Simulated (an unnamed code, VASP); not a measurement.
# Hf2ClO4 in VASP and in the unnamed code

```
O Hf Cl
1.0
     3.58745    0.00000    0.00000
    -1.79372    3.10682    0.00000
     0.00000    0.00000   21.46123
O Hf Cl
4 2 1
Direct
  0.00000 0.00000 0.18638
  0.33333 0.66667 0.25463
  0.66667 0.33333 0.31822
  0.00000 0.00000 0.38960
  0.66667 0.33333 0.22050
  0.33333 0.66667 0.35277
  0.33333 0.16667 0.50609
```

Alike in both runs: task single point; functional PBE; dispersion D3(BJ); k mesh 9 × 9 × 1; occupations gaussian, width 0.05 eV; collinear spin.

|  | VASP | unnamed code |
| --- | --- | --- |
| version | VASP 6.6.1 | unnamed code |
| potentials or method | VASP PAW PBE potentials, release 64 (O, Hf_pv, Cl) | scalar-relativistic, plane waves, PAW |
| plane-wave cutoff (eV) | 520 | 420 |
| valence electrons in the cell | 51 | 83 |

|  | VASP | unnamed code | unnamed code less VASP |
| --- | --- | --- | --- |
| gap on the k mesh at the Fermi level (eV) | none | none | - |
| rms of the force components (eV/Å) | 0.262 | 0.268 | +0.0058 |
| net moment per atom (μB) | 0.14 | 0.14 | 0.000 |
| size of the moment on the site where the two differ most (μB) | 0.66 | 0.74 | +0.076 |

Site moments also hang on the region over which each program counts them. A gap of «none» marks a metal or a gap that the smearing closes. VASP's potentials hold 51 valence electrons a cell and the unnamed code's 83, so a difference there can come from the potentials and not from the codes. The unnamed code's warnings: stability check not made, xc potential rough in thin density.

Neither program's run includes spin-orbit coupling.

Run times:

- unnamed code: 117 s of wall time on 1 thread of an Arm Neoverse V2, started by `dft run input.yaml --threads 1 --pin off --max-ram 3072MiB --backend cpu --events-out ev --progress --plain --runs-dir out`.

Each time is that of a single run on a shared host, so it is rough. A time includes anything else that the run computed. The unnamed code was a development build. These times show the scale of the cost.
